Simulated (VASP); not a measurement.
# Ca3ZrN3 (Cmmm) in VASP: single point with PBE

Aim: the single point of Ca3ZrN3 with PBE.

Program: VASP 6.6.1. These are calculated values, not measurements. Logs are shortened: lines on timing, memory, paths and dates and some standing lists are left out, and cuts for length are marked.

**1. The cell of the first run**

Symmetry: Cmmm, No. 65, orthorhombic system. Conventional cell: a = 7.622 Å, b = 8.322 Å, c = 4.400 Å, α = 90.00°, β = 90.00°, γ = 90.00°. Within 3.1 Å of Ca (site symmetry 2/m) lie 4 N at 2.36 to 2.82 Å. Ca (site symmetry mmm) has 2 N at 2.20 Å within 2.9 Å. Zr (site symmetry mmm) has 4 N at 2.31 Å within 3.0 Å. Within 1.9 Å of N (site symmetry m2m) lie 1 N at 1.39 Å. N (site symmetry mmm) has 6 Ca at 2.20 to 2.82 Å within 2.9 Å.

The cell was generated, and may not be a known phase.

**2. Single point, PBE**

INCAR reads:

```
SYSTEM = Ca3ZrN3
PREC = Accurate
ENCUT = 600
EDIFF = 1E-6
ISMEAR = 0
SIGMA = 0.15
LREAL = .False.
LASPH = .True.
NELM = 120
ALGO = Normal
ISIF = 2
LWAVE = .False.
LCHARG = .False.
GGA = PE
NBANDS = 38
GGA_COMPAT = .False.
```

KPOINTS reads:

```
Automatic mesh
0
Gamma
  3 3 2
  0 0 0
```

POSCAR reads:

```
Ca3ZrN3
1.0
    4.1609014314     -3.8107792323      0.0000000000
    4.1609014314      3.8107792323      0.0000000000
    0.0000000000      0.0000000000      4.4004245069
Ca Zr N
3 1 3
Direct
    0.0000000000      0.5000000000      0.5000000000
    0.5000000000      0.0000000000      0.5000000000
    0.0000000000      0.0000000000      0.0000000000
    0.5000000000      0.5000000000      0.0000000000
    0.4163716324      0.4163716324      0.5000000000
    0.5836283676      0.5836283676      0.5000000000
    0.0000000000      0.0000000000      0.5000000000
```

Potentials or basis: VASP PAW PBE potentials, release 64 (Ca_sv, Zr_sv, N).

Command:

```sh
$ cat potpaw_PBE.64/Ca_sv/POTCAR potpaw_PBE.64/Zr_sv/POTCAR potpaw_PBE.64/N/POTCAR > POTCAR
$ mpirun -np 1 vasp_std > vasp.out
```

OUTCAR:

```text
SYSTEM = Ca3ZrN3
   PREC = Accurate
   ENCUT = 600
   EDIFF = 1E-6
   ISMEAR = 0
   LREAL = .False.
   LASPH = .True.
   NELM = 120
   ISIF = 2
   GGA = PE

 ion  position               nearest neighbor table
   1  0.000  0.500  0.500-   5 2.36   6 2.36
   2  0.500  0.000  0.500-   5 2.36   6 2.36
   3  0.000  0.000  0.000-   7 2.20   7 2.20
   4  0.500  0.500  0.000-   5 2.31   6 2.31   5 2.31   6 2.31
   5  0.416  0.416  0.500-   6 1.39   4 2.31   4 2.31   2 2.36   1 2.36
   6  0.584  0.584  0.500-   5 1.39   4 2.31   4 2.31   2 2.36   1 2.36
   7  0.000  0.000  0.500-   3 2.20   3 2.20

  LATTYP: Found a base centered orthorhombic cell.
 ALAT       =     7.6215584646
 B/A-ratio  =     1.0918767994
 C/A-ratio  =     0.5773654466

  Lattice vectors:

 A1 = (  -4.1609014314,  -3.8107792323,   0.0000000000)
 A2 = (   4.1609014314,  -3.8107792323,   0.0000000000)
 A3 = (   0.0000000000,   0.0000000000,   4.4004245069)

Analysis of symmetry for initial positions (statically):
=====================================================================
 Subroutine PRICEL returns:
 Original cell was already a primitive cell.

 Routine SETGRP: Setting up the symmetry group for a
 base centered orthorhombic supercell.

 Subroutine GETGRP returns: Found  8 space group operations
 (whereof  8 operations were pure point group operations)
 out of a pool of  8 trial point group operations.

The static configuration has the point symmetry D_2h.

Analysis of symmetry for dynamics (positions and initial velocities):
=====================================================================
 Subroutine PRICEL returns:
 Original cell was already a primitive cell.

 Routine SETGRP: Setting up the symmetry group for a
 base centered orthorhombic supercell.

 Subroutine GETGRP returns: Found  8 space group operations
 (whereof  8 operations were pure point group operations)
 out of a pool of  8 trial point group operations.

The dynamic configuration has the point symmetry D_2h.

 Subroutine INISYM returns: Found  8 space group operations
 (whereof  8 operations are pure point group operations),
 and found     1 'primitive' translations

----------------------------------------------------------------------------------------

                                     Primitive cell

  volume of cell :     139.5487

  direct lattice vectors                    reciprocal lattice vectors
     4.160901431 -3.810779232  0.000000000     0.120166269 -0.131206761  0.000000000
     4.160901431  3.810779232  0.000000000     0.120166269  0.131206761  0.000000000
     0.000000000  0.000000000  4.400424507     0.000000000  0.000000000  0.227250802

  length of vectors
     5.642263648  5.642263648  4.400424507     0.177918932  0.177918932  0.227250802

  position of ions in fractional coordinates (direct lattice)
     0.000000000  0.500000000  0.500000000
     0.500000000  0.000000000  0.500000000
     0.000000000  0.000000000  0.000000000
     0.500000000  0.500000000  0.000000000
     0.416371632  0.416371632  0.500000000
     0.583628368  0.583628368  0.500000000
     0.000000000  0.000000000  0.500000000

  ion indices of the primitive-cell ions
   primitive index   ion index
                 1           1
                 2           2
                 3           3
                 4           4
                 5           5
                 6           6
                 7           7

----------------------------------------------------------------------------------------

 KPOINTS: Automatic mesh

Automatic generation of k-mesh.
 Grid dimensions read from file:
 generate k-points for:    3    3    2

 Generating k-lattice:

  Cartesian coordinates                     Fractional coordinates (reciprocal lattice)
     0.040055423 -0.043735587  0.000000000     0.333333333  0.000000000  0.000000000
     0.040055423  0.043735587  0.000000000     0.000000000  0.333333333  0.000000000
     0.000000000  0.000000000  0.113625401     0.000000000  0.000000000  0.500000000

  Length of vectors
     0.059306311  0.059306311  0.113625401

  Shift w.r.t. Gamma in fractional coordinates (k-lattice)
     0.000000000  0.000000000  0.000000000

 Subroutine IBZKPT returns following result:
 ===========================================

 Found      8 irreducible k-points:

 Following reciprocal coordinates:
            Coordinates               Weight
  0.000000  0.000000  0.000000      1.000000
  0.333333  0.000000  0.000000      4.000000
  0.333333  0.333333  0.000000      2.000000
 -0.333333  0.333333  0.000000      2.000000
  0.000000  0.000000  0.500000      1.000000
  0.333333  0.000000  0.500000      4.000000
  0.333333  0.333333  0.500000      2.000000
 -0.333333  0.333333  0.500000      2.000000
   k-points           NKPTS =      8   k-points in BZ     NKDIM =      8   number of bands    NBANDS=     38
   number of dos      NEDOS =    301   number of ions     NIONS =      7
   total plane-waves  NPLWV =  82944
   dimension x,y,z NGX =    48 NGY =   48 NGZ =   36
   dimension x,y,z NGXF=    96 NGYF=   96 NGZF=   72
   ions per type =               3   1   3
   NGX,Y,Z   is equivalent  to a cutoff of  14.14, 14.14, 13.60 a.u.
   NGXF,Y,Z  is equivalent  to a cutoff of  28.29, 28.29, 27.20 a.u.
 SYSTEM =  Ca3ZrN3
   PREC   = accura    normal or accurate (medium, high low for compatibility)
   ISTART =      0    job   : 0-new  1-cont  2-samecut
   ICHARG =      2    charge: 1-file 2-atom 10-const
   ISPIN  =      1    spin polarized calculation?
   LNONCOLLINEAR =      F non collinear calculations
   LSORBIT =      F    spin-orbit coupling
   LASPH  =      T    aspherical Exc in radial PAW
   ENCUT  =  600.0 eV  44.10 Ry    6.64 a.u.  11.27 11.27  8.79*2*pi/ulx,y,z
   NELM   =    120;   NELMIN=  2; NELMDL= -5     # of ELM steps
   EDIFF  = 0.1E-05   stopping-criterion for ELM
   LREAL  =      F    real-space projection
   EDIFFG = 0.1E-04   stopping-criterion for IOM
   NSW    =      0    number of steps for IOM
   IBRION =     -1    ionic relax: 0-MD 1-quasi-New 2-CG
   NFREE  =      0    steps in history (QN), initial steepest desc. (CG)
   ISIF   =      2    stress and relaxation
   ISYM   =      2    0-nonsym 1-usesym 2-fastsym
   POTIM  = 0.5000    time-step for ionic-motion
   TEBEG  =    0.0;   TEEND  =   0.0 temperature during run
   PSTRESS=    0.0 pullay stress
   NELECT =      57.0000    total number of electrons
   NUPDOWN=      -1.0000    fix difference up-down
   EMIN   =  10.00;   EMAX   =-10.00  energy-range for DOS
   EFERMI =   0.00;   METHOD = LEGACY
   ISMEAR =     0;   SIGMA  =   0.15  broadening in eV -4-tet -1-fermi 0-gaus
   EFERMI_NEDOS =   21; number of points for ismear=-14 and -15
   IALGO  =     38    algorithm
   IMIX   =      4    mixing-type and parameters
     AMIX     =   0.40;   BMIX     =  1.00
     AMIX_MAG =   1.60;   BMIX_MAG =  1.00
  volume/ion in A,a.u.               =      19.94       134.53
  Fermi-wavevector in a.u.,A,eV,Ry     =   1.214669  2.295391 20.074310  1.475420
  Thomas-Fermi vector in A             =   2.350081
   LORBIT       =      0    0 simple, 1 ext, 2 COOP (PROOUT), +10 PAW based schemes
   GGA     = PE    functional components
   LHFCALC =     F    Hartree Fock is set to
   AEXX    =    0.0000 exact exchange contribution
   IVDW    =     0    specifies the selected vdW correction
   LEPSILON=     F    determine dielectric tensor
   LRPA    =     F    only Hartree local field effects (RPA)
 non-spin polarized calculation
 Gauss-broadening in eV      SIGMA  =   0.15
  energy-cutoff  :      600.00
  volume of cell :      139.55
 maximum number of plane-waves:      4664
 NGX is ok and might be reduce to    48

 number of electron      57.0000006 magnetization

 Free energy of the ion-electron system (eV)
  ---------------------------------------------------
  ext. energy  EPLUGINS =         0.00000000
  ---------------------------------------------------
  free energy    TOTEN  =       -41.38247977 eV

  energy without entropy =      -41.28400963  energy(sigma->0) =      -41.33324470

 E-fermi :   4.0737     XC(G=0):  -9.4435

 val. band max:        4.0699165128   @ k =   0.3333   0.3333   0.5000
 cond. band min:       4.1180254528   @ k =   0.0000   0.0000   0.0000
 fundamental gap:      0.0481089400
 Fermi energy:         4.0736906633

 k-point     1 :       0.0000    0.0000    0.0000
  band No.  band energies     occupation
      1     -45.5826      2.00000
      2     -36.2985      2.00000
      3     -36.2865      2.00000
      4     -35.5575      2.00000
      5     -23.7431      2.00000
      6     -23.6243      2.00000
[... 30 lines left out ...]
     37       7.5901      0.00000
     38       7.6472      0.00000

 k-point     2 :       0.3333    0.0000    0.0000
  band No.  band energies     occupation
      1     -45.5826      2.00000
      2     -36.2954      2.00000
      3     -36.2894      2.00000
      4     -35.5578      2.00000
      5     -23.7429      2.00000
      6     -23.6238      2.00000
[... 30 lines left out ...]
     37       7.6896      0.00000
     38       8.3099      0.00000

 k-point     3 :       0.3333    0.3333    0.0000
  band No.  band energies     occupation
      1     -45.5826      2.00000
      2     -36.2961      2.00000
      3     -36.2883      2.00000
      4     -35.5580      2.00000
      5     -23.7427      2.00000
      6     -23.6236      2.00000
[... 30 lines left out ...]
     37       7.9321      0.00000
[... 125 lines left out ...]
 k-point     7 :       0.3333    0.3333    0.5000
  band No.  band energies     occupation
      1     -45.5806      2.00000
      2     -36.2950      2.00000
      3     -36.2873      2.00000
      4     -35.5559      2.00000
      5     -23.9332      2.00000
      6     -23.6203      2.00000
[... 30 lines left out ...]
     37       7.4736      0.00000
     38       8.1339      0.00000

 k-point     8 :      -0.3333    0.3333    0.5000
  band No.  band energies     occupation
      1     -45.5806      2.00000
      2     -36.2921      2.00000
      3     -36.2902      2.00000
      4     -35.5559      2.00000
      5     -23.9332      2.00000
      6     -23.6201      2.00000
[... 30 lines left out ...]
     37       8.2344      0.00000
     38       8.2696      0.00000

------------------------ aborting loop because EDIFF is reached ----------------------------------------

  FORCE on cell =-STRESS in cart. coord.  units (eV):
  Direction    XX          YY          ZZ          XY          YZ          ZX
  --------------------------------------------------------------------------------------
  -------------------------------------------------------------------------------------
  Total        0.6465512     -0.1570006      0.2298123      0.0000000      0.0000000      0.0000000
  in kB        7.4231408     -1.8025446      2.6385062      0.0000000      0.0000000      0.0000000
  external PRESSURE =       2.7530341 kB  Pullay stress =       0.0000000 kB

 VOLUME and BASIS-vectors are now :
 -----------------------------------------------------------------------------
  energy-cutoff  :      600.00
  volume of cell :      139.55
      direct lattice vectors                 reciprocal lattice vectors
     4.160901431 -3.810779232  0.000000000     0.120166269 -0.131206761  0.000000000
     4.160901431  3.810779232  0.000000000     0.120166269  0.131206761  0.000000000
     0.000000000  0.000000000  4.400424507     0.000000000  0.000000000  0.227250802

 POSITION                                       TOTAL-FORCE (eV/Angst)
 -----------------------------------------------------------------------------------
      2.08045      1.90539      2.20021         0.000000     -0.000000      0.000000
      2.08045     -1.90539      2.20021         0.000000      0.000000      0.000000
      0.00000      0.00000      0.00000         0.000000     -0.000000      0.000000
      4.16090      0.00000      0.00000         0.000000     -0.000000      0.000000
      3.46496      0.00000      2.20021        -0.096413     -0.000000      0.000000
      4.85684      0.00000      2.20021         0.096413     -0.000000     -0.000000
      0.00000      0.00000      2.20021        -0.000000     -0.000000      0.000000
 -----------------------------------------------------------------------------------
    total drift:                                0.000000      0.000000     -0.000000

  FREE ENERGIE OF THE ION-ELECTRON SYSTEM (eV)
  ---------------------------------------------------
  free  energy   TOTEN  =       -41.3824797685 eV

  energy  without entropy=      -41.2840096345  energy(sigma->0) =      -41.33324470
```

Wall time 57 s (1 thread of Intel Xeon (Emerald Rapids), shared host); peak memory 0.29 GiB.

Results:

```yaml
Free_energy: -41.3825 eV
Pressure: 0.3 GPa
Largest_force: 0.096 eV/Å
Band_gap_on_the_k_mesh: zero (an odd number of electrons rules out a gap without spin polarisation)
```

Forces on the atoms (eV/Å):
```
Ca   0.000  0.000  0.000
Ca   0.000  0.000  0.000
Ca   0.000  0.000  0.000
Zr   0.000  0.000  0.000
N   -0.096  0.000  0.000
N    0.096  0.000  0.000
N    0.000  0.000  0.000
```

Levels at points of the mesh, in eV from the Fermi level:
```
           k point  band 26  band 27  band 28  band 29  band 30  band 31  band 32  band 33
(0.00, 0.00, 0.00)    -1.13    -1.10    -0.01     0.04     0.06     0.15     2.80     3.12
(0.00, 0.00, 0.50)    -1.46    -1.34    -1.04    -0.33     0.37     1.11     2.24     2.41
```

Caveat: the k points lie up to 0.71 Å⁻¹ apart, too coarse for converged energies and pressures of a metal; an odd number of electrons without spin polarisation forces a metal; a magnetic or distorted state may lie lower.

The gap in the log of VASP goes by the Fermi energy; the results here count the filled bands.